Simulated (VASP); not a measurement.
Set up this calculation in VASP 6.6.1, as the native input.

```yaml
Task: single point
Functional: PBE
Potentials_or_basis: VASP PAW PBE potentials, release 64 (Sc_sv, Sb, P)
Cutoff: 500 eV
k_mesh: 6 × 6 × 4
Occupations: gaussian, width 0.1 eV
Spin: collinear spin
Starting_moments: "[1.0, 0.0, 0.0, 0.0, 0.0, 0.0] μB"
Dipole_correction: no
Further_INCAR_settings: ALGO = Normal; EDIFF = 1e-06; NBANDS = 31
```

The structure of ScSb2P3 lies in POSCAR:

```
ScSb2P3
1.0
    5.3058814794      0.0000000000      0.0000000000
   -2.6529407397      4.5950281507      0.0000000000
    0.0000000000      0.0000000000      5.3374816506
Sc Sb P
1 2 3
Direct
    0.0000000000      0.0000000000      0.0000000000
    0.6666666667      0.3333333333      0.0000000000
    0.3333333333      0.6666666667      0.0000000000
    0.5000000000      0.0000000000      0.5000000000
    0.5000000000      0.5000000000      0.5000000000
    0.0000000000      0.5000000000      0.5000000000
```

The cell was built from a structure type or drawn by symmetry, and may not be a known phase.

The input as run:

INCAR

```
PREC = Accurate
ENCUT = 500
EDIFF = 1E-6
ISMEAR = 0
SIGMA = 0.1
LREAL = F
LASPH = T
NELM = 200
ALGO = Normal
ISIF = 2
LWAVE = F
LCHARG = F
ISPIN = 2
MAGMOM = 1 0 0 0 0 0
LORBIT = 11
LMAXMIX = 4
GGA = PE
NBANDS = 31
GGA_COMPAT = F
```

KPOINTS

```
regular mesh
0
Gamma
  6 6 4
```

Potentials or basis: VASP PAW PBE potentials, release 64 (Sc_sv, Sb, P).

The run is started by

```console
$ cat potpaw_PBE.64/Sc_sv/POTCAR potpaw_PBE.64/Sb/POTCAR potpaw_PBE.64/P/POTCAR > POTCAR
$ mpirun -np 1 vasp_std > vasp.out
```

Results of the run:

The pressure is 0.0 GPa, the band gap on the k mesh is zero (filled and empty bands overlap) and the net moment is 0.00 μB per cell. The valence electrons inside the program's atomic spheres are Sc 9.29; Sb 2.41; P 2.34.

Caveat: spin-orbit coupling is left out, which moves the levels of the heavy elements.

Run time: 93 s on 1 thread of AMD EPYC 9R45 96-Core Processor (Zen 5), with other jobs on the host, peak memory 0.32 GiB.
